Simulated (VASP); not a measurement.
# SmHf2H (P-6m2) in VASP: single point with PBE

Aim: the single point of SmHf2H with PBE.

Program: VASP 6.6.1. These are calculated values, not measurements. Logs are shortened: lines on timing, memory, paths and dates and some standing lists are left out, and cuts for length are marked.

### 1 The cell of the first run

It takes space group P-6m2 (No. 187, hexagonal). Conventional cell: a = 3.248 Å, b = 3.248 Å, c = 8.375 Å, α = 90.00°, β = 90.00°, γ = 120.00°. Within 4.3 Å of Sm (site symmetry -6m2) lie 6 Sm at 3.25 Å and 6 Hf at 3.32 Å and 2 H at 4.19 Å. Within 3.1 Å of Hf (site symmetry 3m) lie 3 H at 2.37 Å and 1 Hf at 2.90 Å. H (site symmetry -6m2) has 6 Hf at 2.37 Å within 3.1 Å.

The cell was built from a structure type or drawn by symmetry, and may not be a known phase.

### 2 Single point, PBE

The input, INCAR:

```
SYSTEM = SmHf2H
PREC = Accurate
ENCUT = 500
EDIFF = 1E-6
ISMEAR = 0
SIGMA = 0.2
LREAL = .False.
LASPH = .True.
NELM = 200
ALGO = Normal
ISIF = 2
LWAVE = .False.
LCHARG = .True.
GGA = PE
LELF = .True.
LVHAR = .True.
NBANDS = 24
GGA_COMPAT = .False.
LMAXMIX = 6
```

The input, KPOINTS:

```
regular mesh
0
Gamma
  7 7 3
  0 0 0
```

The input, POSCAR:

```
SmHf2H
1.0
    3.2484409833      0.0000000000      0.0000000000
   -1.6242204916      2.8132324142      0.0000000000
    0.0000000000      0.0000000000      8.3753958700
Sm Hf H
1 2 1
Direct
    0.0000000000      0.0000000000      0.0000000000
    0.3333333333      0.6666666667      0.6734104481
    0.3333333333      0.6666666667      0.3265895519
    0.0000000000      0.0000000000      0.5000000000
```

Potentials or basis: VASP PAW PBE potentials, release 64 (Sm_3, Hf_pv, H), 4f in core.

Started as:

```bash
> cat potpaw_PBE.64/Sm_3/POTCAR potpaw_PBE.64/Hf_pv/POTCAR potpaw_PBE.64/H/POTCAR > POTCAR
> mpirun -np 1 vasp_std > vasp.out
```

OUTCAR:

```text
SYSTEM = SmHf2H
   PREC = Accurate
   ENCUT = 500
   EDIFF = 1E-6
   ISMEAR = 0
   LREAL = .False.
   LASPH = .True.
   NELM = 200
   ISIF = 2
   GGA = PE

 ion  position               nearest neighbor table
   1  0.000  0.000  0.000-   2 3.32   3 3.32   2 3.32   3 3.32   2 3.32   3 3.32
   2  0.333  0.667  0.673-   4 2.37   4 2.37   4 2.37   3 2.90   1 3.32   1 3.32   1 3.32
   3  0.333  0.667  0.327-   4 2.37   4 2.37   4 2.37   2 2.90   1 3.32   1 3.32   1 3.32
   4  0.000  0.000  0.500-   2 2.37   3 2.37   2 2.37   3 2.37   2 2.37   3 2.37

  LATTYP: Found a hexagonal cell.
 ALAT       =     3.2484409833
 C/A-ratio  =     2.5782816782

  Lattice vectors:

 A1 = (   3.2484409833,   0.0000000000,   0.0000000000)
 A2 = (  -1.6242204916,   2.8132324142,   0.0000000000)
 A3 = (   0.0000000000,   0.0000000000,   8.3753958700)

Analysis of symmetry for initial positions (statically):
=====================================================================
 Subroutine PRICEL returns:
 Original cell was already a primitive cell.

 Routine SETGRP: Setting up the symmetry group for a
 hexagonal supercell.

 Subroutine GETGRP returns: Found 12 space group operations
 (whereof 12 operations were pure point group operations)
 out of a pool of 24 trial point group operations.

The static configuration has the point symmetry D_3h.

Analysis of symmetry for dynamics (positions and initial velocities):
=====================================================================
 Subroutine PRICEL returns:
 Original cell was already a primitive cell.

 Routine SETGRP: Setting up the symmetry group for a
 hexagonal supercell.

 Subroutine GETGRP returns: Found 12 space group operations
 (whereof 12 operations were pure point group operations)
 out of a pool of 24 trial point group operations.

The dynamic configuration has the point symmetry D_3h.

 Subroutine INISYM returns: Found 12 space group operations
 (whereof 12 operations are pure point group operations),
 and found     1 'primitive' translations

----------------------------------------------------------------------------------------

                                     Primitive cell

  volume of cell :      76.5396

  direct lattice vectors                    reciprocal lattice vectors
     3.248440983  0.000000000  0.000000000     0.307839978  0.177731494  0.000000000
    -1.624220492  2.813232414  0.000000000     0.000000000  0.355462988  0.000000000
     0.000000000  0.000000000  8.375395870     0.000000000  0.000000000  0.119397341

  length of vectors
     3.248440983  3.248440983  8.375395870     0.355462988  0.355462988  0.119397341

  position of ions in fractional coordinates (direct lattice)
     0.000000000  0.000000000  0.000000000
     0.333333333  0.666666667  0.673410448
     0.333333333  0.666666667  0.326589552
     0.000000000  0.000000000  0.500000000

  ion indices of the primitive-cell ions
   primitive index   ion index
                 1           1
                 2           2
                 3           3
                 4           4

----------------------------------------------------------------------------------------

 KPOINTS: regular mesh

Automatic generation of k-mesh.
 Grid dimensions read from file:
 generate k-points for:    7    7    3

 Generating k-lattice:

  Cartesian coordinates                     Fractional coordinates (reciprocal lattice)
     0.043977140  0.025390213  0.000000000     0.142857143 -0.000000000  0.000000000
     0.000000000  0.050780427  0.000000000     0.000000000  0.142857143  0.000000000
     0.000000000  0.000000000  0.039799114     0.000000000  0.000000000  0.333333333

  Length of vectors
     0.050780427  0.050780427  0.039799114

  Shift w.r.t. Gamma in fractional coordinates (k-lattice)
     0.000000000  0.000000000  0.000000000

 Subroutine IBZKPT returns following result:
 ===========================================

 Found     16 irreducible k-points:

 Following reciprocal coordinates:
            Coordinates               Weight
  0.000000  0.000000  0.000000      1.000000
  0.142857 -0.000000  0.000000      6.000000
  0.285714 -0.000000  0.000000      6.000000
  0.428571  0.000000  0.000000      6.000000
  0.142857  0.142857  0.000000      6.000000
  0.285714  0.142857  0.000000     12.000000
[... 8 lines left out ...]
  0.428571  0.142857  0.333333     12.000000
  0.285714  0.285714  0.333333     12.000000
   k-points           NKPTS =     16   k-points in BZ     NKDIM =     16   number of bands    NBANDS=     24
   number of dos      NEDOS =    301   number of ions     NIONS =      4
   total plane-waves  NPLWV =  36864
   dimension x,y,z NGX =    24 NGY =   24 NGZ =   64
   dimension x,y,z NGXF=    48 NGYF=   48 NGZF=  128
   ions per type =               1   2   1
   NGX,Y,Z   is equivalent  to a cutoff of  12.28, 12.28, 12.70 a.u.
   NGXF,Y,Z  is equivalent  to a cutoff of  24.57, 24.57, 25.41 a.u.
 SYSTEM =  SmHf2H
   PREC   = accura    normal or accurate (medium, high low for compatibility)
   ISTART =      0    job   : 0-new  1-cont  2-samecut
   ICHARG =      2    charge: 1-file 2-atom 10-const
   ISPIN  =      1    spin polarized calculation?
   LNONCOLLINEAR =      F non collinear calculations
   LSORBIT =      F    spin-orbit coupling
   LASPH  =      T    aspherical Exc in radial PAW
   ENCUT  =  500.0 eV  36.75 Ry    6.06 a.u.   5.92  5.92 15.27*2*pi/ulx,y,z
   NELM   =    200;   NELMIN=  2; NELMDL= -5     # of ELM steps
   EDIFF  = 0.1E-05   stopping-criterion for ELM
   LREAL  =      F    real-space projection
   EDIFFG = 0.1E-04   stopping-criterion for IOM
   NSW    =      0    number of steps for IOM
   IBRION =     -1    ionic relax: 0-MD 1-quasi-New 2-CG
   NFREE  =      0    steps in history (QN), initial steepest desc. (CG)
   ISIF   =      2    stress and relaxation
   ISYM   =      2    0-nonsym 1-usesym 2-fastsym
   POTIM  = 0.5000    time-step for ionic-motion
   TEBEG  =    0.0;   TEEND  =   0.0 temperature during run
   PSTRESS=    0.0 pullay stress
   NELECT =      32.0000    total number of electrons
   NUPDOWN=      -1.0000    fix difference up-down
   EMIN   =  10.00;   EMAX   =-10.00  energy-range for DOS
   EFERMI =   0.00;   METHOD = LEGACY
   ISMEAR =     0;   SIGMA  =   0.20  broadening in eV -4-tet -1-fermi 0-gaus
   EFERMI_NEDOS =   21; number of points for ismear=-14 and -15
   IALGO  =     38    algorithm
   IMIX   =      4    mixing-type and parameters
     AMIX     =   0.40;   BMIX     =  1.00
     AMIX_MAG =   1.60;   BMIX_MAG =  1.00
  volume/ion in A,a.u.               =      19.13       129.13
  Fermi-wavevector in a.u.,A,eV,Ry     =   1.224136  2.313281 20.388437  1.498508
  Thomas-Fermi vector in A             =   2.359221
   LORBIT       =      0    0 simple, 1 ext, 2 COOP (PROOUT), +10 PAW based schemes
   GGA     = PE    functional components
   LHFCALC =     F    Hartree Fock is set to
   AEXX    =    0.0000 exact exchange contribution
   IVDW    =     0    specifies the selected vdW correction
   LEPSILON=     F    determine dielectric tensor
   LRPA    =     F    only Hartree local field effects (RPA)
 non-spin polarized calculation
 Gauss-broadening in eV      SIGMA  =   0.20
  energy-cutoff  :      500.00
  volume of cell :       76.54
 maximum number of plane-waves:      1956
 NGX is ok and might be reduce to    24
   NGX = 11   NGY = 11   NGZ = 31

 number of electron      31.9999997 magnetization

 Free energy of the ion-electron system (eV)
  ---------------------------------------------------
  ext. energy  EPLUGINS =         0.00000000
  ---------------------------------------------------
  free energy    TOTEN  =       -27.33750264 eV

  energy without entropy =      -27.26977539  energy(sigma->0) =      -27.30363901

 E-fermi :   4.4539     XC(G=0): -10.9520

 val. band max:        4.3081000442   @ k =   0.2857  -0.0000   0.3333
 cond. band min:       4.4578538306   @ k =   0.4286   0.1429   0.3333
 fundamental gap:      0.1497537864
 Fermi energy:         4.4538964400

 k-point     1 :       0.0000    0.0000    0.0000
  band No.  band energies     occupation
      1     -36.1550      2.00000
      2     -26.6701      2.00000
      3     -26.1919      2.00000
      4     -26.1006      2.00000
      5     -26.1006      2.00000
      6     -26.0542      2.00000
[... 16 lines left out ...]
     23       7.7485      0.00000
     24       7.7485      0.00000

 k-point     2 :       0.1429   -0.0000    0.0000
  band No.  band energies     occupation
      1     -36.1118      2.00000
      2     -26.6551      2.00000
      3     -26.1952      2.00000
      4     -26.1805      2.00000
      5     -26.1439      2.00000
      6     -26.1225      2.00000
[... 16 lines left out ...]
     23       7.6904      0.00000
     24       7.8439      0.00000

 k-point     3 :       0.2857   -0.0000    0.0000
  band No.  band energies     occupation
      1     -36.0129      2.00000
      2     -26.6212      2.00000
      3     -26.4019      2.00000
      4     -26.3429      2.00000
      5     -26.1712      2.00000
      6     -26.1521      2.00000
[... 16 lines left out ...]
     23       7.6886      0.00000
     24       8.3854      0.00000
[... 298 lines left out ...]
 k-point    15 :       0.4286    0.1429    0.3333
  band No.  band energies     occupation
      1     -35.9092      2.00000
      2     -26.5850      2.00000
      3     -26.5574      2.00000
      4     -26.4891      2.00000
      5     -26.2745      2.00000
      6     -26.2213      2.00000
[... 16 lines left out ...]
     23       8.7792      0.00000
     24      10.1637      0.00000

 k-point    16 :       0.2857    0.2857    0.3333
  band No.  band energies     occupation
      1     -35.8992      2.00000
      2     -26.5814      2.00000
      3     -26.4927      2.00000
      4     -26.4278      2.00000
      5     -26.3669      2.00000
      6     -26.3089      2.00000
[... 16 lines left out ...]
     23       8.2657      0.00000
     24       9.7595      0.00000

------------------------ aborting loop because EDIFF is reached ----------------------------------------

  FORCE on cell =-STRESS in cart. coord.  units (eV):
  Direction    XX          YY          ZZ          XY          YZ          ZX
  --------------------------------------------------------------------------------------
  -------------------------------------------------------------------------------------
  Total        0.3507585      0.3507585      0.3027939      0.0000000      0.0000000      0.0000000
  in kB        7.3423115      7.3423115      6.3382856      0.0000000      0.0000000      0.0000000
  external PRESSURE =       7.0076362 kB  Pullay stress =       0.0000000 kB

 VOLUME and BASIS-vectors are now :
 -----------------------------------------------------------------------------
  energy-cutoff  :      500.00
  volume of cell :       76.54
      direct lattice vectors                 reciprocal lattice vectors
     3.248440983  0.000000000  0.000000000     0.307839978  0.177731494  0.000000000
    -1.624220492  2.813232414  0.000000000     0.000000000  0.355462988  0.000000000
     0.000000000  0.000000000  8.375395870     0.000000000  0.000000000  0.119397341

 POSITION                                       TOTAL-FORCE (eV/Angst)
 -----------------------------------------------------------------------------------
      0.00000      0.00000      0.00000        -0.000000     -0.000000     -0.000000
     -0.00000      1.87549      5.64008         0.000000     -0.000000     -0.118840
     -0.00000      1.87549      2.73532         0.000000     -0.000000      0.118840
      0.00000      0.00000      4.18770        -0.000000      0.000000     -0.000000
 -----------------------------------------------------------------------------------
    total drift:                                0.000000     -0.000000     -0.000000

  FREE ENERGIE OF THE ION-ELECTRON SYSTEM (eV)
  ---------------------------------------------------
  free  energy   TOTEN  =       -27.3375026392 eV

  energy  without entropy=      -27.2697753866  energy(sigma->0) =      -27.30363901
```

Run time: 36 s. Hardware: 1 thread of Intel Xeon Platinum 8375C at 2.90GHz (Ice Lake), shared host; peak memory 0.2 GiB.

What came out:

* Free energy: -27.3375 eV
* Pressure: 0.7 GPa
* Largest force: 0.119 eV/Å
* Band gap on the k mesh: zero (bands 16 and 17 overlap by 1.39 eV)

Forces on the atoms (eV/Å):
```
Sm   0.000  0.000  0.000
Hf   0.000  0.000 -0.119
Hf   0.000  0.000  0.119
H    0.000  0.000  0.000
```

Stress tensor (GPa, compression positive):
```
0.73 0.00 0.00
0.00 0.73 0.00
0.00 0.00 0.63
```

Caveat: spin-orbit coupling is left out, which moves the levels of the heavy elements; the 4f electrons are frozen in the core, so they carry no moment and show no levels. Spin polarisation is off, so any magnetic state and its effect on volume and gap are missing.
